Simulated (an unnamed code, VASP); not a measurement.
**MgSe: VASP beside the unnamed code**

File INCAR:

```
ALGO = Normal
EDIFF = 1E-6
ENCUT = 600
GGA = PE
GGA_COMPAT = False
ISIF = 2
ISMEAR = -1
LASPH = True
LCHARG = False
LREAL = False
LWAVE = False
NBANDS = 11
NELM = 120
PREC = Accurate
SIGMA = 0.05
```

File KPOINTS:

```
k-points
0
Gamma
  6 6 6
```

The input POSCAR:

```
MgSe
1.0
    0.0000000000      2.7255000000      2.7255000000
    2.7255000000      0.0000000000      2.7255000000
    2.7255000000      2.7255000000      0.0000000000
Se Mg
1 1
Direct
    0.5000000000      0.5000000000      0.5000000000
    0.0000000000      0.0000000000      0.0000000000
```

input.yaml

```yaml
crystal:
  lattice:
    - [0.0, 2.7255, 2.7255]
    - [2.7255, 0.0, 2.7255]
    - [2.7255, 2.7255, 0.0]
  atoms:
    - { symbol: Se, position: [0.5, 0.5, 0.5] }
    - { symbol: Mg, position: [0.0, 0.0, 0.0] }
kpoints:
  mp_grid: { grid: [6, 6, 6] }
scf:
  occupations: { method: fermi_dirac, width: 0.05 }
hamiltonian:
  xc: pbe
  pseudopotentials: { kind: all_electron, datasets: crystal }
output:
  forces: true
  stress: true
  eigenvalues: true
```

Alike in both runs: task single point; functional PBE; k mesh 6 × 6 × 6; occupations fermi-dirac, width 0.05 eV; no spin polarisation.

|  | VASP | unnamed code |
| --- | --- | --- |
| version | VASP 6.6.1 | unnamed code |
| potentials or method | VASP PAW PBE potentials, release 64 (Se, Mg), cutoff 600 eV | all-electron PAW datasets made for the crystal |

The unnamed code gave:

```
gap on the k mesh at the Fermi level (eV) : 1.82
least direct gap on the mesh (eV)         : 2.60
pressure (GPa)                            : 2.1
```

Problem. Which values does VASP return?

Solution. gap on the k mesh at the Fermi level (eV): 1.80; least direct gap on the mesh (eV): 2.60; pressure (GPa): 1.9.

The unnamed code ran all-electron here, and VASP with PAW potentials.

Cost of the runs:

|  | VASP | unnamed code |
| --- | --- | --- |
| wall time | not given | 2.7 s |
| run on | 1 core | 1 thread |
| processor | Intel Xeon Platinum 8488C (Sapphire Rapids) | AMD EPYC 7R43 (Zen 3) |
| launch command | `mpirun -np 1 vasp_std > vasp.out` | `dft run input.yaml --threads 1 --pin off --max-ram 3072MiB --backend cpu --events-out ev --progress --plain --runs-dir out` |

Each time is that of a single run on a host shared with other jobs, which can slow it. A run may also have computed things that aren't shown. The unnamed code was a development build. These times show the scale of the cost.
